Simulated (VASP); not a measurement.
# SiO2 (Pbcn) in VASP: notebook

SiO2 is run at these levels: PBE; tasks: single point.

Everything below comes from runs of VASP 6.6.1. Logs are shortened: lines on timing, memory, paths and dates and some standing lists are left out, and cuts for length are marked.

## 1. The cell of the first run

Symmetry: Pbcn, No. 60, orthorhombic system. Conventional cell: a = 4.114 Å, b = 5.081 Å, c = 4.527 Å, α = 90.00°, β = 90.00°, γ = 90.00°. Si (site symmetry 2) has 6 O at 1.78 to 1.84 Å within 2.4 Å. O (site symmetry 1) has 3 Si at 1.78 to 1.84 Å and 12 O at 2.36 to 2.70 Å within 2.7 Å.

## 2. Single point, PBE

INCAR reads:

```
PREC = Accurate ; ENCUT = 600
EDIFF = 1E-6 ; ISMEAR = 0
SIGMA = 0.1 ; LREAL = False
LASPH = True ; NELM = 120
ALGO = Normal ; ISIF = 2
LWAVE = False ; LCHARG = False
GGA = PE ; NBANDS = 44
GGA_COMPAT = False
```

KPOINTS reads:

```
Automatic mesh
0
Gamma
  4 4 4
```

POSCAR reads:

```
SiO2
1.0
    4.1141230000      0.0000000000      0.0000000000
    0.0000000000      5.0812480000      0.0000000000
    0.0000000000      0.0000000000      4.5271630000
Si O
4 8
Direct
    0.5000000000      0.3476890000      0.7500000000
    0.0000000000      0.1523110000      0.2500000000
    0.5000000000      0.6523110000      0.2500000000
    0.0000000000      0.8476890000      0.7500000000
    0.2691010000      0.6175780000      0.5799690000
    0.7691010000      0.8824220000      0.4200310000
    0.2308990000      0.8824220000      0.0799690000
    0.7308990000      0.6175780000      0.9200310000
    0.2691010000      0.3824220000      0.0799690000
    0.7691010000      0.1175780000      0.9200310000
    0.2308990000      0.1175780000      0.5799690000
    0.7308990000      0.3824220000      0.4200310000
```

Potentials or basis: VASP PAW PBE potentials, release 64 (Si, O).

Started as:

```console
$ cat potpaw_PBE.64/Si/POTCAR potpaw_PBE.64/O/POTCAR > POTCAR
$ mpirun -np 1 vasp_std > vasp.out
```

OUTCAR:

```text
PREC = Accurate
   ENCUT = 600
   EDIFF = 1E-6
   ISMEAR = 0
   LREAL = False
   LASPH = True
   NELM = 120
   ISIF = 2
   GGA = PE

 ion  position               nearest neighbor table
   1  0.500  0.348  0.750-   9 1.78  12 1.78  11 1.78  10 1.78   5 1.84   8 1.84   3 2.74   3 2.74

   2  0.000  0.152  0.250-  10 1.78  11 1.78   9 1.78  12 1.78   6 1.84   7 1.84   4 2.74   4 2.74

   3  0.500  0.652  0.250-   5 1.78   8 1.78   7 1.78   6 1.78   9 1.84  12 1.84   1 2.74   1 2.74

   4  0.000  0.848  0.750-   6 1.78   7 1.78   5 1.78   8 1.78  10 1.84  11 1.84   2 2.74   2 2.74

   5  0.269  0.618  0.580-   3 1.78   4 1.78   1 1.84
   6  0.769  0.882  0.420-   4 1.78   3 1.78   2 1.84
   7  0.231  0.882  0.080-   4 1.78   3 1.78   2 1.84
   8  0.731  0.618  0.920-   3 1.78   4 1.78   1 1.84
   9  0.269  0.382  0.080-   1 1.78   2 1.78   3 1.84
  10  0.769  0.118  0.920-   2 1.78   1 1.78   4 1.84
  11  0.231  0.118  0.580-   2 1.78   1 1.78   4 1.84
  12  0.731  0.382  0.420-   1 1.78   2 1.78   3 1.84

  LATTYP: Found a simple orthorhombic cell.
 ALAT       =     4.1141230000
 B/A-ratio  =     1.1003956372
 C/A-ratio  =     1.2350744010

  Lattice vectors:

 A1 = (  -4.1141230000,   0.0000000000,   0.0000000000)
 A2 = (   0.0000000000,   0.0000000000,   4.5271630000)
 A3 = (   0.0000000000,   5.0812480000,   0.0000000000)

Analysis of symmetry for initial positions (statically):
=====================================================================
 Subroutine PRICEL returns:
 Original cell was already a primitive cell.

 Routine SETGRP: Setting up the symmetry group for a
 simple orthorhombic supercell.

 Subroutine GETGRP returns: Found  8 space group operations
 (whereof  2 operations were pure point group operations)
 out of a pool of  8 trial point group operations.

The static configuration has the point symmetry S_2 .
 The point group associated with its full space group is D_2h.

Analysis of symmetry for dynamics (positions and initial velocities):
=====================================================================
 Subroutine PRICEL returns:
 Original cell was already a primitive cell.

 Routine SETGRP: Setting up the symmetry group for a
 simple orthorhombic supercell.

 Subroutine GETGRP returns: Found  8 space group operations
 (whereof  2 operations were pure point group operations)
 out of a pool of  8 trial point group operations.

The dynamic configuration has the point symmetry S_2 .
 The point group associated with its full space group is D_2h.

 Subroutine INISYM returns: Found  8 space group operations
 (whereof  2 operations are pure point group operations),
 and found     1 'primitive' translations

----------------------------------------------------------------------------------------

                                     Primitive cell

  volume of cell :      94.6398

  direct lattice vectors                    reciprocal lattice vectors
     4.114123000  0.000000000  0.000000000     0.243065168  0.000000000  0.000000000
     0.000000000  5.081248000  0.000000000     0.000000000  0.196802045  0.000000000
     0.000000000  0.000000000  4.527163000     0.000000000  0.000000000  0.220888888

  length of vectors
     4.114123000  5.081248000  4.527163000     0.243065168  0.196802045  0.220888888

  position of ions in fractional coordinates (direct lattice)
     0.500000000  0.347689000  0.750000000
     0.000000000  0.152311000  0.250000000
     0.500000000  0.652311000  0.250000000
     0.000000000  0.847689000  0.750000000
     0.269101000  0.617578000  0.579969000
     0.769101000  0.882422000  0.420031000
     0.230899000  0.882422000  0.079969000
     0.730899000  0.617578000  0.920031000
     0.269101000  0.382422000  0.079969000
     0.769101000  0.117578000  0.920031000
     0.230899000  0.117578000  0.579969000
     0.730899000  0.382422000  0.420031000

  ion indices of the primitive-cell ions
   primitive index   ion index
                 1           1
                 2           2
                 3           3
                 4           4
                 5           5
                 6           6
                 7           7
                 8           8
                 9           9
                10          10
                11          11
                12          12

----------------------------------------------------------------------------------------

 KPOINTS: Automatic mesh

Automatic generation of k-mesh.
 Grid dimensions read from file:
 generate k-points for:    4    4    4

 Generating k-lattice:

  Cartesian coordinates                     Fractional coordinates (reciprocal lattice)
     0.060766292  0.000000000  0.000000000     0.250000000  0.000000000  0.000000000
     0.000000000  0.049200511  0.000000000     0.000000000  0.250000000  0.000000000
     0.000000000  0.000000000  0.055222222     0.000000000  0.000000000  0.250000000

  Length of vectors
[... 45 lines left out ...]
   NFREE  =      0    steps in history (QN), initial steepest desc. (CG)
   ISIF   =      2    stress and relaxation
   ISYM   =      2    0-nonsym 1-usesym 2-fastsym
   POTIM  = 0.5000    time-step for ionic-motion
   TEBEG  =    0.0;   TEEND  =   0.0 temperature during run
   PSTRESS=    0.0 pullay stress
   NELECT =      64.0000    total number of electrons
   NUPDOWN=      -1.0000    fix difference up-down
   EMIN   =  10.00;   EMAX   =-10.00  energy-range for DOS
   EFERMI =   0.00;   METHOD = LEGACY
   ISMEAR =     0;   SIGMA  =   0.10  broadening in eV -4-tet -1-fermi 0-gaus
   EFERMI_NEDOS =   21; number of points for ismear=-14 and -15
   IALGO  =     38    algorithm
   IMIX   =      4    mixing-type and parameters
     AMIX     =   0.40;   BMIX     =  1.00
     AMIX_MAG =   1.60;   BMIX_MAG =  1.00
  volume/ion in A,a.u.               =       7.89        53.22
  Fermi-wavevector in a.u.,A,eV,Ry     =   1.436956  2.715454 28.093900  2.064843
  Thomas-Fermi vector in A             =   2.556087
   LORBIT       =      0    0 simple, 1 ext, 2 COOP (PROOUT), +10 PAW based schemes
   GGA     = PE    functional components
   LHFCALC =     F    Hartree Fock is set to
   AEXX    =    0.0000 exact exchange contribution
   IVDW    =     0    specifies the selected vdW correction
   LEPSILON=     F    determine dielectric tensor
   LRPA    =     F    only Hartree local field effects (RPA)
 non-spin polarized calculation
 Gauss-broadening in eV      SIGMA  =   0.10
  energy-cutoff  :      600.00
  volume of cell :       94.64
 maximum number of plane-waves:      3192
 NGX is ok and might be reduce to    36

 number of electron      64.0000001 magnetization

 Free energy of the ion-electron system (eV)
  ---------------------------------------------------
  ext. energy  EPLUGINS =         0.00000000
  ---------------------------------------------------
  free energy    TOTEN  =       -91.96488719 eV

  energy without entropy =      -91.96488719  energy(sigma->0) =      -91.96488719

 E-fermi :   8.0938     XC(G=0): -12.2314

 val. band max:        7.6361794449   @ k =   0.0000   0.0000   0.0000
 cond. band min:      12.8942853512   @ k =   0.0000   0.0000   0.0000
 fundamental gap:      5.2581059063
 Fermi energy:         8.0937532244

 k-point     1 :       0.0000    0.0000    0.0000
  band No.  band energies     occupation
      1     -14.1932      2.00000
      2     -11.5117      2.00000
      3     -11.2805      2.00000
      4     -10.9999      2.00000
      5     -10.7262      2.00000
      6     -10.0658      2.00000
[... 36 lines left out ...]
     43      20.0001      0.00000
     44      20.2016      0.00000

 k-point     2 :       0.2500    0.0000    0.0000
  band No.  band energies     occupation
      1     -13.8654      2.00000
      2     -11.8910      2.00000
      3     -11.1646      2.00000
      4     -10.7931      2.00000
      5     -10.7772      2.00000
      6     -10.3961      2.00000
[... 1026 lines left out ...]
 k-point    24 :       0.5000    0.2500    0.5000
  band No.  band energies     occupation
      1     -11.9248      2.00000
      2     -11.9248      2.00000
      3     -11.9248      2.00000
      4     -11.9248      2.00000
      5     -10.5527      2.00000
      6     -10.5527      2.00000
[... 36 lines left out ...]
     43      19.6657      0.00000
     44      19.6657      0.00000

 [... further k-points ...]
[... 5 lines left out ...]
  --------------------------------------------------------------------------------------
  -------------------------------------------------------------------------------------
  Total       -0.1968541     -0.2036907     -0.1969373      0.0000000      0.0000000      0.0000000
  in kB       -3.3325846     -3.4483229     -3.3339940      0.0000000      0.0000000      0.0000000
  external PRESSURE =      -3.3716338 kB  Pullay stress =       0.0000000 kB

 VOLUME and BASIS-vectors are now :
 -----------------------------------------------------------------------------
  energy-cutoff  :      600.00
  volume of cell :       94.64
      direct lattice vectors                 reciprocal lattice vectors
     4.114123000  0.000000000  0.000000000     0.243065168  0.000000000  0.000000000
     0.000000000  5.081248000  0.000000000     0.000000000  0.196802045  0.000000000
     0.000000000  0.000000000  4.527163000     0.000000000  0.000000000  0.220888888

 POSITION                                       TOTAL-FORCE (eV/Angst)
 -----------------------------------------------------------------------------------
      2.05706      1.76669      3.39537        -0.000000      0.003811     -0.000000
      0.00000      0.77393      1.13179        -0.000000     -0.003811     -0.000000
      2.05706      3.31455      1.13179        -0.000000     -0.003811     -0.000000
      0.00000      4.30732      3.39537        -0.000000      0.003811     -0.000000
      1.10711      3.13807      2.62561         0.000310      0.002205      0.002500
      3.16418      4.48381      1.90155         0.000310     -0.002205     -0.002500
      0.94995      4.48381      0.36203        -0.000310     -0.002205      0.002500
      3.00701      3.13807      4.16513        -0.000310      0.002205     -0.002500
      1.10711      1.94318      0.36203         0.000310     -0.002205      0.002500
      3.16418      0.59744      4.16513         0.000310      0.002205     -0.002500
      0.94995      0.59744      2.62561        -0.000310      0.002205      0.002500
      3.00701      1.94318      1.90155        -0.000310     -0.002205     -0.002500
 -----------------------------------------------------------------------------------
    total drift:                                0.000000      0.000000     -0.000000

  FREE ENERGIE OF THE ION-ELECTRON SYSTEM (eV)
  ---------------------------------------------------
  free  energy   TOTEN  =       -91.9648871911 eV

  energy  without entropy=      -91.9648871911  energy(sigma->0) =      -91.96488719
```

It took 2.6 min on 1 thread of Oxide Virtual Turin-like, shared host; peak memory 0.23 GiB.

Results:

```yaml
Free_energy: -91.9649 eV
Pressure: -0.3 GPa
Largest_force: 0.004 eV/Å
Band_gap_on_the_k_mesh: 5.26 eV
```

Forces on the atoms (eV/Å):
```
Si   0.000  0.004  0.000
Si   0.000 -0.004  0.000
Si   0.000 -0.004  0.000
Si   0.000  0.004  0.000
O    0.000  0.002  0.003
O    0.000 -0.002 -0.003
O    0.000 -0.002  0.003
O    0.000  0.002 -0.003
O    0.000 -0.002  0.003
O    0.000  0.002 -0.003
O    0.000  0.002  0.003
O    0.000 -0.002 -0.003
```

Levels at points of the mesh, in eV from the valence-band top:
| k point | band 29 | band 30 | band 31 | band 32 | band 33 | band 34 | band 35 | band 36 |
| --- | --- | --- | --- | --- | --- | --- | --- | --- |
| (0.00, 0.00, 0.00) | -0.79 | -0.36 | -0.34 | 0.00 | 5.26 | 7.52 | 8.64 | 8.65 |
| (0.50, 0.00, 0.00) | -0.50 | -0.50 | -0.36 | -0.36 | 7.51 | 7.51 | 7.86 | 7.86 |
| (0.00, 0.50, 0.00) | -1.65 | -1.65 | -0.23 | -0.23 | 7.20 | 7.20 | 9.59 | 9.59 |
| (0.50, 0.50, 0.00) | -1.15 | -1.15 | -0.45 | -0.45 | 7.84 | 7.84 | 9.01 | 9.01 |
| (0.00, 0.00, 0.50) | -0.73 | -0.73 | -0.45 | -0.45 | 7.74 | 7.74 | 7.77 | 7.77 |
| (0.50, 0.00, 0.50) | -0.75 | -0.75 | -0.75 | -0.75 | 7.39 | 7.39 | 7.39 | 7.39 |
| (0.00, 0.50, 0.50) | -0.74 | -0.74 | -0.74 | -0.74 | 8.55 | 8.55 | 8.55 | 8.55 |
| (0.50, 0.50, 0.50) | -0.96 | -0.96 | -0.96 | -0.96 | 7.96 | 7.96 | 7.96 | 7.96 |

## 3. Single point, PBE

INCAR reads:

```
ALGO = Normal ; EDIFF = 1E-6
ENCUT = 600 ; GGA = PE
GGA_COMPAT = F ; ISIF = 2
ISMEAR = 0 ; LASPH = T
LCHARG = T ; LELF = T
LREAL = F ; LVHAR = T
LWAVE = F ; NBANDS = 44
NELM = 120 ; PREC = Accurate
SIGMA = 0.05
```

KPOINTS reads:

```
k-points
0
Gamma
  6 4 6
```

POSCAR reads:

```
SiO2
1.0
    4.1147047603      0.0000000000      0.0000000000
    0.0000000000      5.0815881605      0.0000000000
    0.0000000000      0.0000000000      4.5261863537
Si O
4 8
Direct
    0.5000000000      0.3480789969      0.7500000000
    0.0000000000      0.1519210031      0.2500000000
    0.5000000000      0.6519210031      0.2500000000
    0.0000000000      0.8480789969      0.7500000000
    0.2690829007      0.6176090519      0.5798861365
    0.7690829007      0.8823909481      0.4201138635
    0.2309170993      0.8823909481      0.0798861365
    0.7309170993      0.6176090519      0.9201138635
    0.2690829007      0.3823909481      0.0798861365
    0.7690829007      0.1176090519      0.9201138635
    0.2309170993      0.1176090519      0.5798861365
    0.7309170993      0.3823909481      0.4201138635
```

Potentials or basis: VASP PAW PBE potentials, release 64 (Si, O).

Started as:

```console
$ cat potpaw_PBE.64/Si/POTCAR potpaw_PBE.64/O/POTCAR > POTCAR
$ mpirun -np 1 vasp_std > vasp.out
```

Run time: 5.5 min. Hardware: 1 thread of Oxide Virtual Turin-like, shared host; peak memory 0.28 GiB.

Results (log left out):

- Free energy: -91.9649 eV
- Pressure: -0.3 GPa
- Largest force: 0.028 eV/Å
- Band gap on the k mesh: 5.26 eV

Forces in eV/Å, atoms in the order of the input:
```
Si   0.000 -0.028  0.000
Si   0.000  0.028  0.000
Si   0.000  0.028  0.000
Si   0.000 -0.028  0.000
O   -0.002  0.006  0.008
O   -0.002 -0.006 -0.008
O    0.002 -0.006  0.008
O    0.002  0.006 -0.008
O   -0.002 -0.006  0.008
O   -0.002  0.006 -0.008
O    0.002  0.006  0.008
O    0.002 -0.006 -0.008
```

Stress tensor (GPa, compression positive):
```
-0.43  0.00  0.00
 0.00 -0.34  0.00
 0.00  0.00 -0.13
```

Levels at points of the mesh, in eV from the valence-band top:
| k point | band 29 | band 30 | band 31 | band 32 | band 33 | band 34 | band 35 | band 36 |
| --- | --- | --- | --- | --- | --- | --- | --- | --- |
| (0.00, 0.00, 0.00) | -0.79 | -0.36 | -0.34 | 0.00 | 5.26 | 7.53 | 8.65 | 8.65 |
| (0.50, 0.00, 0.00) | -0.50 | -0.50 | -0.36 | -0.36 | 7.51 | 7.51 | 7.86 | 7.86 |
| (0.00, 0.50, 0.00) | -1.65 | -1.65 | -0.23 | -0.23 | 7.20 | 7.20 | 9.60 | 9.60 |
| (0.50, 0.50, 0.00) | -1.15 | -1.15 | -0.45 | -0.45 | 7.83 | 7.83 | 9.02 | 9.02 |
| (0.00, 0.00, 0.50) | -0.73 | -0.73 | -0.45 | -0.45 | 7.74 | 7.74 | 7.77 | 7.77 |
| (0.50, 0.00, 0.50) | -0.74 | -0.74 | -0.74 | -0.74 | 7.39 | 7.39 | 7.39 | 7.39 |
| (0.00, 0.50, 0.50) | -0.74 | -0.74 | -0.74 | -0.74 | 8.55 | 8.55 | 8.55 | 8.55 |
| (0.50, 0.50, 0.50) | -0.96 | -0.96 | -0.96 | -0.96 | 7.96 | 7.96 | 7.96 | 7.96 |

A k mesh can miss the band edges.

## 4. Single point, PBE

INCAR reads:

```
PREC     = Accurate       # precision mode
ENCUT    = 600            # plane-wave cutoff, eV
EDIFF    = 1E-6           # SCF threshold, eV
ISMEAR   = 0              # smearing method
SIGMA    = 0.02           # smearing width, eV
LREAL    = False          # projectors in reciprocal space
LASPH    = True           # aspherical terms in the spheres
NELM     = 120            # most SCF steps
ALGO     = Normal         # electronic algorithm
ISIF     = 2              # what is computed and relaxed
LWAVE    = False          # write WAVECAR
LCHARG   = False          # write CHGCAR
GGA      = PE             # functional
NBANDS   = 44             # bands
GGA_COMPAT= False
```

KPOINTS reads:

```
Automatic mesh
0
Gamma
  6 6 6
  0.5 0.5 0.5
```

POSCAR reads:

```
SiO2
1.0
    4.1147337776      0.0000000000      0.0000000000
    0.0000000000      5.0816398797      0.0000000000
    0.0000000000      0.0000000000      4.5261398440
Si O
4 8
Direct
    0.5000000000      0.3480764019      0.7500000000
    0.0000000000      0.1519235981      0.2500000000
    0.5000000000      0.6519235981      0.2500000000
    0.0000000000      0.8480764019      0.7500000000
    0.2690826817      0.6176083561      0.5798855426
    0.7690826817      0.8823916439      0.4201144574
    0.2309173183      0.8823916439      0.0798855426
    0.7309173183      0.6176083561      0.9201144574
    0.2690826817      0.3823916439      0.0798855426
    0.7690826817      0.1176083561      0.9201144574
    0.2309173183      0.1176083561      0.5798855426
    0.7309173183      0.3823916439      0.4201144574
```

Started as:

```console
$ cat potpaw_PBE.64/Si/POTCAR potpaw_PBE.64/O/POTCAR > POTCAR
$ mpirun -np 1 vasp_std > vasp.out
```

It took 3.9 min on 1 thread of Oxide Virtual Turin-like, shared host; peak memory 0.22 GiB.

It converged, with:

| Item | Value |
| --- | --- |
| Free energy | -91.9649 eV |
| Pressure | -0.3 GPa |
| Largest force | 0.028 eV/Å |
| Band gap on the k mesh | 5.76 eV |

Forces on the atoms (eV/Å):
```
Si   0.000 -0.028  0.000
Si   0.000  0.028  0.000
Si   0.000  0.028  0.000
Si   0.000 -0.028  0.000
O   -0.002  0.006  0.008
O   -0.002 -0.006 -0.008
O    0.002 -0.006  0.008
O    0.002  0.006 -0.008
O   -0.002 -0.006  0.008
O   -0.002  0.006 -0.008
O    0.002  0.006  0.008
O    0.002 -0.006 -0.008
```

Stress tensor (GPa, compression positive):
```
-0.44  0.00  0.00
 0.00 -0.35  0.00
 0.00  0.00 -0.13
```

Levels at points of the mesh, in eV from the valence-band top:
```csv
k point,band 29,band 30,band 31,band 32,band 33,band 34,band 35,band 36
"(0.08, 0.08, 0.08)",-0.78,-0.34,-0.20,0.00,5.76,7.84,8.43,9.00
```

Caveat: a shifted mesh leaves out Γ, where band edges can lie.

## 5. The runs side by side

```tsv
cell	k mesh	smearing	gap on the mesh (eV)	pressure (GPa)	largest force (eV/Å)
a = 4.114, b = 5.081, c = 4.527 Å, 12 atoms, atomic positions A	4 × 4 × 4	gaussian 0.1 eV	5.26	-0.3	-
a = 4.115, b = 5.082, c = 4.526 Å, 12 atoms, atomic positions B	6 × 4 × 6	gaussian 0.05 eV	5.26	-0.3	0.03
a = 4.115, b = 5.082, c = 4.526 Å, 12 atoms, atomic positions B	6 × 6 × 6, shifted	gaussian 0.02 eV	5.76	-0.3	0.03
```

Alike in all rows: task single point; level PBE; potentials or basis VASP PAW PBE potentials, release 64 (Si, O); no spin polarisation; cutoff (eV) 600.

Caveats: a shifted mesh leaves out Γ, where band edges can lie (at least some runs).

Total energies depend on the potentials used, so only differences within one code and one set of settings carry meaning.
